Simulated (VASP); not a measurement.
A run of VASP 6.6.1 is set up as follows.

Contents of INCAR:

```
PREC = Accurate
ENCUT = 520
EDIFF = 1E-6
ISMEAR = -1
SIGMA = 0.01
LREAL = Auto
LASPH = T
NELM = 60
ALGO = Normal
ISIF = 2
LWAVE = F
LCHARG = F
GGA = PE
NELECT = 322.0
NBANDS = 186
```

The input KPOINTS:

```
regular mesh
0
Gamma
  1 1 1
```

Contents of POSCAR:

```
La16HO24
1.0
    7.8811453700     -0.0000000600      0.0000000000
   -3.9405726400      6.8252721300      0.0000000000
    0.0000000000      0.0000000000     12.3757188400
La O H
16 24 1
Direct
    0.3420701864      0.1839706896      0.3727470751
    0.1843177684      0.3417922343      0.1274452838
    0.3271085953      0.1541271908      0.8693764087
    0.1543660226      0.3267723201      0.6307350790
    0.3420640765      0.6572668364      0.3728025062
    0.1664719800      0.8328365378      0.1050372117
    0.3271496601      0.6721233868      0.8693729341
    0.1664195589      0.8328154397      0.6060355844
    0.8331336221      0.1661746269      0.3949748748
    0.6575390258      0.3417941432      0.1273921960
    0.8331331302      0.1661246656      0.8941314960
    0.6724522356      0.3268153999      0.6307457450
    0.8153071668      0.6571997370      0.3727472367
    0.6574849962      0.8149820159      0.1274410012
    0.8451125964      0.6721455150      0.8693900645
    0.6724886352      0.8448915927      0.6307310388
    0.3219864085      0.1438490657      0.1854412685
    0.1443356494      0.3217786730      0.3147571507
    0.0208075778     -0.0215261745     -0.0134347752
    0.3332454304      0.1664417181      0.6709962554
    0.1667676929      0.3329527331      0.8291175755
   -0.0213343834      0.0206078228      0.5135517445
    0.3219338475      0.6773473543      0.1855386366
    0.1664553654      0.8328167583      0.3917479108
    0.0208780293      0.5415400193     -0.0133743342
    0.3332551107      0.6659965981      0.6709247444
    0.1664501154      0.8327933160      0.8018306757
   -0.0214261631      0.4572638188      0.5135330789
    0.8331300977      0.1661589499      0.1087109377
    0.6775663156      0.3217102555      0.3146673781
    0.4577600745     -0.0216395727     -0.0133981712
    0.8330956989      0.1661634919      0.6983865836
    0.6662914332      0.3329540561      0.8291935307
    0.5420356623      0.0206659939      0.5135127165
    0.8554537414      0.6773394472      0.1854479752
    0.6775422833      0.8549818864      0.3147455150
    0.4997345936      0.4995997178      0.0175273051
    0.8328109376      0.6660090563      0.6710164563
    0.6663069657      0.8324978011      0.8290969707
    0.4998753148      0.4994170145      0.4825394854
   -0.5001956577     -0.5005434164      0.2498840706
```

Potentials or basis: VASP PAW PBE potentials, release 64 (La, O, H).

Run with:

```console
$ cat potpaw_PBE.64/La/POTCAR potpaw_PBE.64/O/POTCAR potpaw_PBE.64/H/POTCAR > POTCAR
$ mpirun -np 1 vasp_gam > vasp.out
```

(1) Predict the largest force.

Results:

(1) 0.019 eV/Å.

Caveat: the k points lie up to 0.92 Å⁻¹ apart, too coarse for converged energies, forces and pressures; the cell carries a net charge on a neutralising background, which shifts energy and pressure.

The PBE single point behind this (41 atoms in its input) took 15 min on one MPI rank of Intel Xeon Platinum 8259CL (Skylake/Cascade Lake). The host was shared, so the time is rough.
